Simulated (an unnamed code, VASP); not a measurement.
## Two plane-wave programs on Sn

POSCAR

```
Sn
1.0
   -1.5731437648      1.7755470000      2.2250810416
    1.8799342352     -1.7755470000      2.4516029584
    1.5731437648      1.7755470000     -2.2250810416
Sn
1
Direct
    0.0000000000      0.0000000000      0.0000000000
```

Contents of INCAR.step1:

```
ALGO = Normal
EDIFF = 1E-4
ENCUT = 520
GGA = PE
ISMEAR = 0
LASPH = True
LCHARG = False
LREAL = False
LWAVE = True
NBANDS = 13
NELM = 100
PREC = Accurate
SIGMA = 0.15
```

Contents of INCAR.step2:

```
ALGO = Normal
EDIFF = 1E-6
ENCUT = 520
ISIF = 2
ISMEAR = 0
ISTART = 1
LASPH = True
LCHARG = False
LMIXTAU = True
LREAL = False
LWAVE = False
METAGGA = R2SCAN
NBANDS = 13
NELM = 100
PREC = Accurate
SIGMA = 0.15
```

The input KPOINTS:

```
k-points
0
Gamma
  20 20 20
```

Input for the unnamed code:

```yaml
crystal:
  lattice:
    - [-1.5731437648, 1.775547, 2.2250810416]
    - [1.8799342352, -1.775547, 2.4516029584]
    - [1.5731437648, 1.775547, -2.2250810416]
  atoms:
    - { symbol: Sn, position: [0.0, 0.0, 0.0] }
basis:
  ecutwfc: 500
kpoints:
  mp_grid: { grid: [20, 20, 20] }
hamiltonian:
  xc: r2scan
scf:
  occupations: { method: gaussian, width: 0.15 }
output:
  forces: true
  stress: true
  eigenvalues: true
```

Change from the starting cell: strain +0.1312 x Voigt [0, 0, 0, 0, 1, 0], atoms carried along.

Alike in both runs: task single point; functional r2SCAN; k mesh 20 × 20 × 20; occupations gaussian, width 0.15 eV; no spin polarisation.

|  | VASP | unnamed code |
| --- | --- | --- |
| version | VASP 6.6.1 | unnamed code |
| potentials or method | VASP PAW PBE potentials, release 64 (Sn_d) | scalar-relativistic, plane waves, PAW |
| plane-wave cutoff (eV) | 520 | 500 |
| valence electrons in the cell | 14 | 14 |

|  | VASP | unnamed code | unnamed code less VASP |
| --- | --- | --- | --- |
| gap on the k mesh at the Fermi level (eV) | none | none | - |
| pressure (GPa) | -1.6 | -1.6 | +0.03 |
| traceless stress, the component that is largest in VASP (GPa) | -1.71 | -1.70 | +0.007 |

VASP's potentials were made for PBE, not for r2SCAN. A gap of «none» marks a metal or a gap that the smearing closes.

Time and hardware:

- unnamed code: 159 s of wall time on 1 thread of an Intel Xeon at 2.5 GHz (Skylake/Cascade Lake), started by `dft run input.yaml --threads 1 --pin off --max-ram 2560MiB --backend cpu --events-out ev --progress --plain --runs-dir out`.

Each run was timed once on a shared host, so it is rough. A time includes anything else that the run computed. The unnamed code was a development build.
